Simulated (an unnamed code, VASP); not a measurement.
## GePt in VASP and in the unnamed code

```xyz
8
Lattice="5.6979 0.0000 0.0000 0.0000 3.6833 0.0000 0.0000 0.0000 6.0471" Properties=species:S:1:pos:R:3 pbc="T T T"
Ge    4.6413    2.7624    3.5582
Ge    1.0567    0.9208    2.4889
Ge    1.7923    2.7624    5.5125
Ge    3.9057    0.9208    0.5346
Pt   -0.0048    2.7624    1.1584
Pt    5.7027    0.9208    4.8888
Pt    2.8442    2.7624    1.8652
Pt    2.8537    0.9208    4.1819
```

Alike in both runs: functional LDA; k mesh 6 × 10 × 6; occupations fermi-dirac, width 0.15 eV; no spin polarisation.

The unnamed code relaxed the structure, and its values are those at the end. VASP's run is a single point on that final structure, the one shown.

```csv
,VASP,unnamed code
version,VASP 6.6.1,unnamed code
potentials or method,"VASP PAW LDA potentials, release 64 (Ge_d, Pt)","scalar-relativistic, plane waves, PAW"
plane-wave cutoff (eV),520,420
valence electrons in the cell,96,128
```

```csv
,VASP,unnamed code,unnamed code less VASP
gap on the k mesh at the Fermi level (eV),none,none,-
pressure (GPa),0.7,0.0,-0.69
rms of the force components (eV/Å),0.012,0.000,-0.0113
```

The unnamed code warns that its potentials were made for another functional, while VASP's fit it. LDA's correlation is that of Perdew and Zunger in VASP and of Perdew and Wang (1992) in the unnamed code. A gap of «none» marks a metal or a gap that the smearing closes. VASP's potentials hold 96 valence electrons a cell and the unnamed code's 128, so a difference there can come from the potentials and not from the codes.

Spin-orbit coupling is off throughout.

Run times:

- unnamed code: 21 s of wall time on 8 threads of an Intel Xeon 6975P-C (Granite Rapids), started by `dft run input.yaml --threads 8 --pin off --max-ram 24576MiB --backend cpu --events-out ev --progress --plain --runs-dir out`.

Each run was timed once on a shared host, so it is rough. The unnamed code's time covers its whole relaxation, of 6 steps. The unnamed code was a development build.
